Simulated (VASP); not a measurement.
In2S, 6 atoms in the cell. It takes space group Amm2 (No. 38, orthorhombic). Conventional cell: a = 7.292 Å, b = 6.968 Å, c = 7.908 Å, α = 90.00°, β = 90.00°, γ = 90.00°. Within 3.3 Å of In (site symmetry m) lie 1 S at 2.50 Å and 4 In at 3.19 to 3.23 Å. In (site symmetry m) has 2 S at 2.62 to 2.68 Å and 5 In at 3.07 to 3.23 Å within 3.5 Å. Within 3.3 Å of S (site symmetry mm2) lie 2 In at 2.50 Å. Within 3.5 Å of S (site symmetry mm2) lie 4 In at 2.62 to 2.68 Å. The cell was generated, and may not be a known phase.

* Program: VASP 6.6.1
* Task: single point
* Functional: PBE
* Potentials or basis: VASP PAW PBE potentials, release 64 (In_d, S)
* Cutoff: 500 eV
* k mesh: 2 × 2 × 2
* Occupations: gaussian, width 0.15 eV
* Spin: no spin polarisation
* Dipole correction: no
* Further INCAR settings: ALGO = Normal; EDIFF = 1e-06; NBANDS = 41

Potentials or basis: VASP PAW PBE potentials, release 64 (In_d, S).

Launch:

```console
$ cat potpaw_PBE.64/In_d/POTCAR potpaw_PBE.64/S/POTCAR > POTCAR
$ mpirun -np 1 vasp_std > vasp.out
```

Hardware: 1 thread of Intel Xeon 8481C (shared host).

**Question.** How long does it take, and how much memory?

**Answer.** Wall time 67 s on 1 thread of Intel Xeon 8481C, with other jobs on the host, peak memory 0.28 GiB. Counts: scf iterations 16, k points 6.
